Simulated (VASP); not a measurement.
Input of a VASP 6.6.1 run:

The input INCAR:

```
SYSTEM = Au
PREC = Accurate
ENCUT = 500
EDIFF = 1E-6
ISMEAR = 0
SIGMA = 0.05
LREAL = .FALSE.
LASPH = .TRUE.
NELM = 120
ALGO = Normal
ISIF = 2
LWAVE = .FALSE.
LCHARG = .FALSE.
GGA = PS
NBANDS = 12
GGA_COMPAT = .FALSE.
```

File KPOINTS:

```
Automatic mesh
0
G
  22 22 22
  0 0 0
```

Contents of POSCAR:

```
Au
1.0
    0.0000000000      1.8104362596      1.8104362596
    1.8104362596      0.0000000000      1.8104362596
    1.8104362596      1.8104362596      0.0000000000
Au
1
Direct
    0.0000000000      0.0000000000      0.0000000000
```

Potentials or basis: VASP PAW PBE potentials, release 64 (Au).

Command:

```bash
$ cat potpaw_PBE.64/Au/POTCAR > POTCAR
$ mpirun -np 1 vasp_std > vasp.out
```

Q: Estimate the pressure.

A: 173.1 GPa.

Q: Predict the band gap on the k mesh.

A: Zero (an odd number of electrons rules out a gap without spin polarisation).

Caveat: the cell stands under pressure; the PAW data sets were made with another functional, which shifts forces and pressure a little; spin-orbit coupling is left out, which moves the levels of the heavy elements.

Cost: the PBEsol single point behind this took 66 s of wall time on one MPI rank of Intel Xeon 8481C. The host was shared with other jobs, which can slow a run.
